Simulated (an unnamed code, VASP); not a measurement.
ZrO2 in VASP and in the unnamed code

POSCAR

```
ZrO2
1.0
    0.0000000000      2.5350000000      2.5350000000
    2.5350000000      0.0000000000      2.5350000000
    2.5350000000      2.5350000000      0.0000000000
Zr O
1 2
Direct
    0.0000000000      0.0000000000      0.0000000000
    0.2500000000      0.2500000000      0.2500000000
    0.7500000000      0.7500000000      0.7500000000
```

File INCAR.step1:

```
SYSTEM = ZrO2
  ALGO = Normal
  EDIFF = 1E-5
  ENCUT = 520
  GGA = PE
  GGA_COMPAT = .FALSE.
  ISIF = 2
  ISMEAR = 0
  LASPH = .TRUE.
  LREAL = .FALSE.
  LWAVE = .TRUE.
  NBANDS = 19
  NELM = 120
  PREC = Accurate
  SIGMA = 0.01
```

Contents of INCAR.step2:

```
SYSTEM = ZrO2
  AEXX = 0.35
  ALGO = Normal
  EDIFF = 1E-6
  ENCUT = 520
  GGA = PE
  GGA_COMPAT = .FALSE.
  ISIF = 2
  ISMEAR = 0
  ISTART = 1
  LASPH = .TRUE.
  LCHARG = .TRUE.
  LELF = .TRUE.
  LHFCALC = .TRUE.
  LREAL = .FALSE.
  LVHAR = .TRUE.
  LWAVE = .FALSE.
  NBANDS = 19
  NELM = 120
  PREC = Accurate
  PRECFOCK = Normal
  SIGMA = 0.01
```

Contents of KPOINTS:

```
k-points
0
G
  4 4 4
  0 0 0
```

Input for the unnamed code:

```yaml
crystal:
  lattice:
    - [0.0, 2.535, 2.535]
    - [2.535, 0.0, 2.535]
    - [2.535, 2.535, 0.0]
  atoms:
    - { symbol: Zr, position: [0.0, 0.0, 0.0] }
    - { symbol: O, position: [0.25, 0.25, 0.25] }
    - { symbol: O, position: [0.75, 0.75, 0.75] }
basis:
  ecutwfc: 420.0
kpoints:
  mp_grid:
    grid: [4, 4, 4]
hamiltonian:
  xc:
    exchange: pbe
    correlation: pbe
    exx:
      coeff: 0.35
scf:
  occupations:
    method: fixed
output:
  eigenvalues: true
```

Alike in both runs: task single point; functional PBE-based global hybrid with a share of 0.35 of exact exchange; k mesh 4 × 4 × 4; no spin polarisation.

```csv
,VASP,unnamed code
version,VASP 6.6.1,unnamed code
potentials or method,"VASP PAW PBE potentials, release 64 (Zr_sv, O), cutoff 520 eV","plane waves, PAW"
occupations,"gaussian, width 0.01 eV",fixed
valence electrons in the cell,24,24
```

The unnamed code gave:

- gap on the k mesh at the Fermi level (eV): 6.77

Question: Which values does VASP return?

Answer: gap on the k mesh at the Fermi level (eV): 6.80.

VASP's potentials were made for PBE, not for PBE-based global hybrid.

The k mesh is coarse, so the values compare programs but aren't converged.
